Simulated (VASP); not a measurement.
# CdS in VASP: single point with PBE

Aim: the single point of CdS with PBE.

Everything below comes from runs of VASP 6.6.1. Logs are shortened: lines on timing, memory, paths and dates and some standing lists are left out, and cuts for length are marked.

## (1) The cell of the first run

The cell holds a slab with vacuum, 16 atoms: a = 8.381 Å, b = 5.926 Å, c = 24.286 Å, α = 90.00°, β = 90.00°, γ = 90.00°.

## (2) Single point, PBE

The input, INCAR:

```
PREC = Accurate
ENCUT = 400
EDIFF = 1E-6
ISMEAR = 0
SIGMA = 0.05
LREAL = F
LASPH = T
NELM = 120
ALGO = Normal
ISIF = 2
LWAVE = F
LCHARG = F
LDIPOL = T
IDIPOL = 3
DIPOL = 0.5 0.5 0.458
GGA = PE
NBANDS = 86
GGA_COMPAT = F
NELMDL = -8
```

The input, KPOINTS:

```
Automatic mesh
0
Gamma
  2 3 1
```

The input, POSCAR:

```
CdS
1.0
    8.3809955899      0.0000000000      0.0000000000
    0.0000000000      5.9262588147      0.0000000000
    0.0000000000      0.0000000000     24.2857466924
Cd S
8 8
Direct
    0.2500000000      0.5000000000      0.3294113252
    0.7500000000      0.5000000000      0.3294113252
    0.5000000000      0.0000000000      0.4156861646
    0.0000000000      0.0000000000      0.4156861646
    0.7500344976      0.5010935144      0.5052128770
    0.2490408214      0.5020254829      0.5054057344
   -0.0006103180     -0.0602716814      0.5719222585
    0.4989850143     -0.0647149822      0.5702019216
    0.5000000000      0.2500000000      0.3294113252
    0.0000000000      0.2500000000      0.3294113252
    0.7500000000      0.7500000000      0.4156861646
    0.2500000000      0.7500000000      0.4156861646
   -0.0003381292      0.2522357413      0.5023344731
    0.4994303970      0.2530446290      0.5021771659
    0.2494246066      0.7329454573      0.5936239824
    0.7488996997      0.7328572628      0.5933701323
```

Potentials or basis: VASP PAW PBE potentials, release 64 (Cd, S).

Launch:

```sh
$ cat potpaw_PBE.64/Cd/POTCAR potpaw_PBE.64/S/POTCAR > POTCAR
$ mpirun -np 1 vasp_std > vasp.out
```

OUTCAR:

```text
PREC = Accurate
   ENCUT = 400
   EDIFF = 1E-6
   ISMEAR = 0
   LREAL = F
   LASPH = T
   NELM = 120
   ISIF = 2
   GGA = PE
   NELMDL = -8

 ion  position               nearest neighbor table
   1  0.250  0.500  0.329-  12 2.57  10 2.57   9 2.57
   2  0.750  0.500  0.329-  11 2.57  10 2.57   9 2.57
   3  0.500  0.000  0.416-   9 2.57  11 2.57  12 2.57  14 2.58   8 3.77
   4  0.000  0.000  0.416-  10 2.57  11 2.57  12 2.57  13 2.58
   5  0.750  0.501  0.505-  16 2.54  13 2.56  14 2.56  11 2.63   8 3.68   7 3.71
   6  0.249  0.502  0.505-  15 2.54  13 2.56  14 2.57  12 2.63   8 3.67   7 3.70
   7  0.999  0.940  0.572-  15 2.48  16 2.49  13 2.51   6 3.70   5 3.71
   8  0.499  0.935  0.570-  15 2.48  16 2.48  14 2.51   6 3.67   5 3.68   3 3.77
   9  0.500  0.250  0.329-   3 2.57   2 2.57   1 2.57
  10  0.000  0.250  0.329-   4 2.57   2 2.57   1 2.57
  11  0.750  0.750  0.416-   2 2.57   3 2.57   4 2.57   5 2.63
  12  0.250  0.750  0.416-   1 2.57   3 2.57   4 2.57   6 2.63
  13  1.000  0.252  0.502-   7 2.51   5 2.56   6 2.56   4 2.58
  14  0.499  0.253  0.502-   8 2.51   5 2.56   6 2.57   3 2.58
  15  0.249  0.733  0.594-   8 2.48   7 2.48   6 2.54
  16  0.749  0.733  0.593-   8 2.48   7 2.49   5 2.54

  LATTYP: Found a simple orthorhombic cell.
 ALAT       =     5.9262588147
 B/A-ratio  =     1.4142135624
 C/A-ratio  =     4.0979895499

  Lattice vectors:

 A1 = (   0.0000000000,  -5.9262588147,   0.0000000000)
 A2 = (   8.3809955899,   0.0000000000,   0.0000000000)
 A3 = (   0.0000000000,   0.0000000000,  24.2857466924)

Analysis of symmetry for initial positions (statically):
=====================================================================
 Subroutine PRICEL returns:
 Original cell was already a primitive cell.

 Routine SETGRP: Setting up the symmetry group for a
 simple orthorhombic supercell.

 Subroutine GETGRP returns: Found  1 space group operations
 (whereof  1 operations were pure point group operations)
 out of a pool of  8 trial point group operations.

The static configuration has the point symmetry C_1 .

Analysis of symmetry for dynamics (positions and initial velocities):
=====================================================================
 Subroutine PRICEL returns:
 Original cell was already a primitive cell.

 Routine SETGRP: Setting up the symmetry group for a
 simple orthorhombic supercell.

 Subroutine GETGRP returns: Found  1 space group operations
 (whereof  1 operations were pure point group operations)
 out of a pool of  8 trial point group operations.

The dynamic configuration has the point symmetry C_1 .

 Subroutine INISYM returns: Found  1 space group operations
 (whereof  1 operations are pure point group operations),
 and found     1 'primitive' translations

----------------------------------------------------------------------------------------

                                     Primitive cell

  volume of cell :    1206.2232

  direct lattice vectors                    reciprocal lattice vectors
     8.380995590  0.000000000  0.000000000     0.119317567  0.000000000  0.000000000
     0.000000000  5.926258815  0.000000000     0.000000000  0.168740521  0.000000000
     0.000000000  0.000000000 24.285746692     0.000000000  0.000000000  0.041176416

  length of vectors
     8.380995590  5.926258815 24.285746692     0.119317567  0.168740521  0.041176416

  position of ions in fractional coordinates (direct lattice)
     0.250000000  0.500000000  0.329411325
     0.750000000  0.500000000  0.329411325
     0.500000000  0.000000000  0.415686165
     0.000000000  0.000000000  0.415686165
     0.750034498  0.501093514  0.505212877
     0.249040821  0.502025483  0.505405734
[... 8 lines left out ...]
     0.249424607  0.732945457  0.593623982
     0.748899700  0.732857263  0.593370132

  ion indices of the primitive-cell ions
   primitive index   ion index
                 1           1
                 2           2
                 3           3
                 4           4
                 5           5
                 6           6
[... 8 lines left out ...]
                15          15
                16          16

----------------------------------------------------------------------------------------

 KPOINTS: Automatic mesh

Automatic generation of k-mesh.
 Grid dimensions read from file:
 generate k-points for:    2    3    1

 Generating k-lattice:

  Cartesian coordinates                     Fractional coordinates (reciprocal lattice)
     0.059658783  0.000000000  0.000000000     0.500000000  0.000000000  0.000000000
     0.000000000  0.056246840  0.000000000     0.000000000  0.333333333  0.000000000
     0.000000000  0.000000000  0.041176416     0.000000000  0.000000000  1.000000000

  Length of vectors
     0.059658783  0.056246840  0.041176416

  Shift w.r.t. Gamma in fractional coordinates (k-lattice)
     0.000000000  0.000000000  0.000000000

 Subroutine IBZKPT returns following result:
 ===========================================

 Found      4 irreducible k-points:

 Following reciprocal coordinates:
            Coordinates               Weight
  0.000000  0.000000  0.000000      1.000000
  0.500000  0.000000  0.000000      1.000000
  0.000000  0.333333  0.000000      2.000000
  0.500000  0.333333  0.000000      2.000000
   k-points           NKPTS =      4   k-points in BZ     NKDIM =      4   number of bands    NBANDS=     86
   number of dos      NEDOS =    301   number of ions     NIONS =     16
   total plane-waves  NPLWV = 358400
   dimension x,y,z NGX =    56 NGY =   40 NGZ =  160
   dimension x,y,z NGXF=   112 NGYF=   80 NGZF=  320
   ions per type =               8   8
   NGX,Y,Z   is equivalent  to a cutoff of  11.11, 11.22, 10.95 a.u.
   NGXF,Y,Z  is equivalent  to a cutoff of  22.22, 22.44, 21.91 a.u.
 SYSTEM =  unknown system
   PREC   = accura    normal or accurate (medium, high low for compatibility)
   ISTART =      0    job   : 0-new  1-cont  2-samecut
   ICHARG =      2    charge: 1-file 2-atom 10-const
   ISPIN  =      1    spin polarized calculation?
   LNONCOLLINEAR =      F non collinear calculations
   LSORBIT =      F    spin-orbit coupling
   LASPH  =      T    aspherical Exc in radial PAW
   ENCUT  =  400.0 eV  29.40 Ry    5.42 a.u.  13.67  9.66 39.60*2*pi/ulx,y,z
   NELM   =    120;   NELMIN=  2; NELMDL= -8     # of ELM steps
   EDIFF  = 0.1E-05   stopping-criterion for ELM
   LREAL  =      F    real-space projection
   EDIFFG = 0.1E-04   stopping-criterion for IOM
   NSW    =      0    number of steps for IOM
   IBRION =     -1    ionic relax: 0-MD 1-quasi-New 2-CG
   NFREE  =      0    steps in history (QN), initial steepest desc. (CG)
   ISIF   =      2    stress and relaxation
   ISYM   =      2    0-nonsym 1-usesym 2-fastsym
   POTIM  = 0.5000    time-step for ionic-motion
   TEBEG  =    0.0;   TEEND  =   0.0 temperature during run
   PSTRESS=    0.0 pullay stress
   NELECT =     144.0000    total number of electrons
   NUPDOWN=      -1.0000    fix difference up-down
   EMIN   =  10.00;   EMAX   =-10.00  energy-range for DOS
   EFERMI =   0.00;   METHOD = LEGACY
   ISMEAR =     0;   SIGMA  =   0.05  broadening in eV -4-tet -1-fermi 0-gaus
   EFERMI_NEDOS =   21; number of points for ismear=-14 and -15
   IALGO  =     38    algorithm
   IMIX   =      4    mixing-type and parameters
     AMIX     =   0.40;   BMIX     =  1.00
     AMIX_MAG =   1.60;   BMIX_MAG =  1.00
  volume/ion in A,a.u.               =      75.39       508.75
  Fermi-wavevector in a.u.,A,eV,Ry     =   0.806095  1.523299  8.840926  0.649790
  Thomas-Fermi vector in A             =   1.914464
   LORBIT       =      0    0 simple, 1 ext, 2 COOP (PROOUT), +10 PAW based schemes
   GGA     = PE    functional components
   LHFCALC =     F    Hartree Fock is set to
   AEXX    =    0.0000 exact exchange contribution
   IVDW    =     0    specifies the selected vdW correction
   LEPSILON=     F    determine dielectric tensor
   LRPA    =     F    only Hartree local field effects (RPA)
 non-spin polarized calculation
 Gauss-broadening in eV      SIGMA  =   0.05
  energy-cutoff  :      400.00
  volume of cell :     1206.22
 maximum number of plane-waves:     21956
 NGX is ok and might be reduce to    56

 dipolmoment           0.000000      0.000000     -0.000003 electrons x Angstroem

 number of electron     144.0000087 magnetization

 dipolmoment           0.000000      0.000000      0.148135 electrons x Angstroem

 Free energy of the ion-electron system (eV)
  ---------------------------------------------------
  ext. energy  EPLUGINS =         0.00000000
  ---------------------------------------------------
  free energy    TOTEN  =       -46.17580307 eV

  energy without entropy =      -46.17580307  energy(sigma->0) =      -46.17580307

 E-fermi :  -3.0831     XC(G=0):  -3.6004

 val. band max:       -3.3564749306   @ k =   0.0000   0.0000   0.0000
 cond. band min:      -2.0489116815   @ k =   0.0000   0.0000   0.0000
 fundamental gap:      1.3075632491
 Fermi energy:        -3.0830559342

 k-point     1 :       0.0000    0.0000    0.0000
  band No.  band energies     occupation
      1     -15.3816      2.00000
      2     -15.1324      2.00000
      3     -15.0905      2.00000
      4     -15.0225      2.00000
      5     -14.8025      2.00000
      6     -14.6912      2.00000
[... 76 lines left out ...]
     83       1.1489      0.00000
     84       1.5030      0.00000

 k-point     2 :       0.5000    0.0000    0.0000
  band No.  band energies     occupation
      1     -15.2721      2.00000
      2     -15.2641      2.00000
      3     -15.0462      2.00000
      4     -15.0433      2.00000
      5     -14.7554      2.00000
      6     -14.7410      2.00000
[... 76 lines left out ...]
     83       1.7010      0.00000
     84       1.7027      0.00000

 k-point     3 :       0.0000    0.3333    0.0000
  band No.  band energies     occupation
      1     -15.2976      2.00000
      2     -15.1307      2.00000
      3     -15.1183      2.00000
      4     -15.0218      2.00000
      5     -14.8352      2.00000
      6     -14.6908      2.00000
[... 76 lines left out ...]
     83       1.3322      0.00000
     84       1.8527      0.00000

 k-point     4 :       0.5000    0.3333    0.0000
  band No.  band energies     occupation
      1     -15.2207      2.00000
      2     -15.2104      2.00000
      3     -15.0695      2.00000
      4     -15.0678      2.00000
      5     -14.7706      2.00000
      6     -14.7555      2.00000
[... 76 lines left out ...]
     83       2.0859      0.00000
     84       2.0902      0.00000
 [bands above 84 left out]

------------------------ aborting loop because EDIFF is reached ----------------------------------------

 vacuum level on the upper side and lower side of the slab       (xc-potential included)         0.146        -0.381

  FORCE on cell =-STRESS in cart. coord.  units (eV):
  Direction    XX          YY          ZZ          XY          YZ          ZX
  --------------------------------------------------------------------------------------
  -------------------------------------------------------------------------------------
  Total       -2.8013855     -3.1347442     -1.5387626     -0.0008351      1.6088441      0.0233574
  in kB       -3.7209666     -4.1637534     -2.0438758     -0.0011093      2.1369623      0.0310247
  external PRESSURE =      -3.3095319 kB  Pullay stress =       0.0000000 kB

 VOLUME and BASIS-vectors are now :
 -----------------------------------------------------------------------------
  energy-cutoff  :      400.00
  volume of cell :     1206.22
      direct lattice vectors                 reciprocal lattice vectors
     8.380995590  0.000000000  0.000000000     0.119317567  0.000000000  0.000000000
     0.000000000  5.926258815  0.000000000     0.000000000  0.168740521  0.000000000
     0.000000000  0.000000000 24.285746692     0.000000000  0.000000000  0.041176416

 POSITION                                       TOTAL-FORCE (eV/Angst)
 -----------------------------------------------------------------------------------
      2.09525      2.96313      8.00000         0.001464     -0.936253      0.815746
      6.28575      2.96313      8.00000        -0.001902     -0.934488      0.815116
      4.19050      0.00000     10.09525        -0.000601      0.248519     -0.184402
      0.00000      0.00000     10.09525         0.001000      0.239322     -0.179405
      6.28604      2.96961     12.26947        -0.004967      0.024973      0.000830
      2.08721      2.97513     12.27416         0.005594      0.009721     -0.012635
[... 8 lines left out ...]
      2.09043      4.34362     14.41660        -0.030974      0.007333      0.066908
      6.27653      4.34310     14.41044         0.040189      0.013450      0.062620
 -----------------------------------------------------------------------------------
    total drift:                                0.002578     -0.000832      0.000587

  FREE ENERGIE OF THE ION-ELECTRON SYSTEM (eV)
  ---------------------------------------------------
  free  energy   TOTEN  =       -46.1758030710 eV

  energy  without entropy=      -46.1758030710  energy(sigma->0) =      -46.17580307

 vacuum level on the upper side and lower side of the slab         2.415         1.875
```

Run time: 14 min. Hardware: 1 thread of Oxide Virtual Turin-like, shared host; peak memory 0.76 GiB.

What came out:

```yaml
Free_energy: -46.1758 eV
Largest_force: 1.242 eV/Å
Band_gap_on_the_k_mesh: 1.31 eV
```

Forces on the atoms (eV/Å):
```
Cd   0.001 -0.936  0.816
Cd  -0.002 -0.934  0.815
Cd  -0.001  0.249 -0.184
Cd   0.001  0.239 -0.179
Cd  -0.005  0.025  0.001
Cd   0.006  0.010 -0.013
Cd  -0.015 -0.073 -0.038
Cd   0.012  0.009  0.017
S    0.000  0.550 -0.607
S    0.000  0.549 -0.601
S   -0.001  0.132 -0.082
S   -0.004  0.132 -0.076
S    0.004  0.012  0.006
S   -0.005  0.017 -0.003
S   -0.031  0.007  0.067
S    0.040  0.013  0.063
```

Levels at points of the mesh, in eV from the valence-band top:
```csv
k point,band 70,band 71,band 72,band 73,band 74,band 75
"(0.00, 0.00, 0.00)",-0.21,-0.16,0.00,1.31,2.43,2.69
"(0.50, 0.00, 0.00)",-0.54,-0.23,-0.22,2.20,2.20,3.14
```
